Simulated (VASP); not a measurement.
Wanted: the native input for a VASP 6.6.1 run.

```
Task                   : single point
Functional             : PBE
Potentials or basis    : VASP PAW PBE potentials, release 64 (Si, C)
Cutoff                 : 520 eV
k mesh                 : 8 × 6 × 1
Occupations            : gaussian, width 0.03 eV
Spin                   : no spin polarisation
Dipole correction      : yes
Further INCAR settings : ALGO = Normal; EDIFF = 1e-06; NBANDS = 36; NELMDL = -8
```

The structure of SiC lies in POSCAR:

```
SiC
1.0
    3.0969278783      0.0000000000      0.0000000000
    0.0000000000      4.3797173589      0.0000000000
    0.0000000000      0.0000000000     29.7199369041
Si C
6 6
Direct
    0.0000000000      0.0424823946      0.3782894696
    0.5000000000      0.4931358317      0.4199916152
    0.0000000000     -0.0048175877      0.4744612796
    0.5000000000      0.4951812006      0.5255381671
    0.0000000000     -0.0068668849      0.5800079626
    0.5000000000      0.5424801705      0.6217103932
    0.5000000000      0.2368465050      0.3701219163
    1.0000000000      0.7370619323      0.4213431351
    0.5000000000      0.2452957260      0.4738079519
    0.0000000000      0.7452949409      0.5261918095
    0.5000000000      0.2370605618      0.5786566823
    0.0000000000      0.7368452092      0.6298780837
```

One way to write it, as run:

INCAR

```
PREC     = Accurate       # precision mode
ENCUT    = 520            # plane-wave cutoff, eV
EDIFF    = 1E-6           # SCF threshold, eV
ISMEAR   = 0              # smearing method
SIGMA    = 0.03           # smearing width, eV
LREAL    = False          # projectors in reciprocal space
LASPH    = True           # aspherical terms in the spheres
NELM     = 120            # most SCF steps
ALGO     = Normal         # electronic algorithm
ISIF     = 2              # what is computed and relaxed
LWAVE    = False          # write WAVECAR
LCHARG   = False          # write CHGCAR
LDIPOL   = True         
IDIPOL   = 3            
DIPOL    = 0.5 0.5 0.500
GGA      = PE             # functional
NBANDS   = 36             # bands
GGA_COMPAT= False        
NELMDL   = -8
```

KPOINTS

```
regular mesh
0
Gamma
  8 6 1
```

Potentials or basis: VASP PAW PBE potentials, release 64 (Si, C).

The run is started by

```bash
$ cat potpaw_PBE.64/Si/POTCAR potpaw_PBE.64/C/POTCAR > POTCAR
$ mpirun -np 1 vasp_std > vasp.out
```

It gave:

The largest force is 0.013 eV/Å. The band gap on the k mesh is 0.45 eV (least direct gap 0.74 eV).

Caveat: semilocal functionals underestimate gaps, and a narrow one can read as zero.

It took 12 min on 1 thread of Oxide Virtual Turin-like Processor, on a shared host, peak memory 0.53 GiB.
